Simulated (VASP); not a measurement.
AcS, 2 atoms in the cell. Symmetry: Pm-3m, No. 221, cubic system. The conventional cell has a = 3.713 Å, b = 3.713 Å, c = 3.713 Å, α = 90.00°, β = 90.00°, γ = 90.00°. Within 4.2 Å of Ac (site symmetry m-3m) lie 8 S at 3.22 Å and 6 Ac at 3.71 Å. S (site symmetry m-3m) has 8 Ac at 3.22 Å and 6 S at 3.71 Å within 4.2 Å. 

```yaml
Program: VASP 6.6.1
Task: single point
Functional: r2SCAN
Potentials_or_basis: VASP PAW PBE potentials, release 64 (Ac, S)
Cutoff: 520 eV
k_mesh: 10 × 10 × 10
Occupations: gaussian, width 0.05 eV
Spin: no spin polarisation
Dipole_correction: no
Further_INCAR_settings: ALGO = Normal; EDIFF = 1e-06; NBANDS = 16
```

Potentials or basis: VASP PAW PBE potentials, release 64 (Ac, S).

The run is started by

```console
$ cat potpaw_PBE.64/Ac/POTCAR potpaw_PBE.64/S/POTCAR > POTCAR
$ cp INCAR.step1 INCAR
$ mpirun -np 1 vasp_std > vasp.out
$ cp INCAR.step2 INCAR
$ mpirun -np 1 vasp_std > vasp.out
```

Hardware: 1 thread of Intel(R) Xeon(R) Platinum 8488C (Sapphire Rapids), on a shared host.

Question: Estimate the wall time of this run.

Answer: Run time: 93 s on 1 thread of Intel(R) Xeon(R) Platinum 8488C (Sapphire Rapids) (shared host), peak memory 0.21 GiB. Counts: k points 56.
